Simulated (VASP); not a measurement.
Write the native input for VASP 6.6.1 that does the following.

- Task: single point
- Functional: PBEsol
- Potentials or basis: VASP PAW PBE potentials, release 64 (Al, O)
- Cutoff: 520 eV
- k mesh: 8 × 8 × 8
- Occupations: gaussian, width 0.01 eV
- Spin: no spin polarisation
- Dipole correction: no
- Further INCAR settings: ALGO = Normal; EDIFF = 1e-07; NBANDS = 20

The structure of Al2O3 lies in POSCAR:

```
Al2O3
1.0
    1.5078577378      0.8705620692      5.7744056102
   -1.5078577378      0.8705620692      5.7744056102
    0.0000000000     -1.7411241433      5.7744056094
Al O
2 3
Direct
    0.8070647474      0.8070647474      0.8070647474
    0.3067250282      0.3067250282      0.3067250282
    0.9717892463      0.9717892463      0.9717892463
    0.4178808620      0.4178808620      0.4178808620
    0.1935390957      0.1935390957      0.1935390957
```

These files were run (other wordings do the same):

INCAR

```
SYSTEM = Al2O3
ALGO     = Normal         ! electronic algorithm
EDIFF    = 1E-7           ! SCF threshold, eV
ENCUT    = 520            ! plane-wave cutoff, eV
GGA      = PS             ! functional
ISIF     = 2              ! what is computed and relaxed
ISMEAR   = 0              ! smearing method
LASPH    = .TRUE.         ! aspherical terms in the spheres
LCHARG   = .TRUE.         ! write CHGCAR
LELF     = .TRUE.         ! ELF
LREAL    = .FALSE.        ! projectors in reciprocal space
LVHAR    = .TRUE.       
LWAVE    = .FALSE.        ! write WAVECAR
NBANDS   = 20             ! bands
NELM     = 100            ! most SCF steps
PREC     = Accurate       ! precision mode
SIGMA    = 0.01           ! smearing width, eV
```

KPOINTS

```
k-points
0
G
  8 8 8
  0 0 0
```

Potentials or basis: VASP PAW PBE potentials, release 64 (Al, O).

The run is started by

```console
$ cat potpaw_PBE.64/Al/POTCAR potpaw_PBE.64/O/POTCAR > POTCAR
$ mpirun -np 1 vasp_std > vasp.out
```

It gave:

```
Pressure               : 0.2 GPa
Largest force          : 0.005 eV/Å
Band gap on the k mesh : 4.08 eV
```

Caveat: the PAW data sets were made with another functional, which shifts forces and pressure a little.

It took 4.8 min on 1 thread of Intel Xeon 8259CL (shared host), peak memory 0.32 GiB.
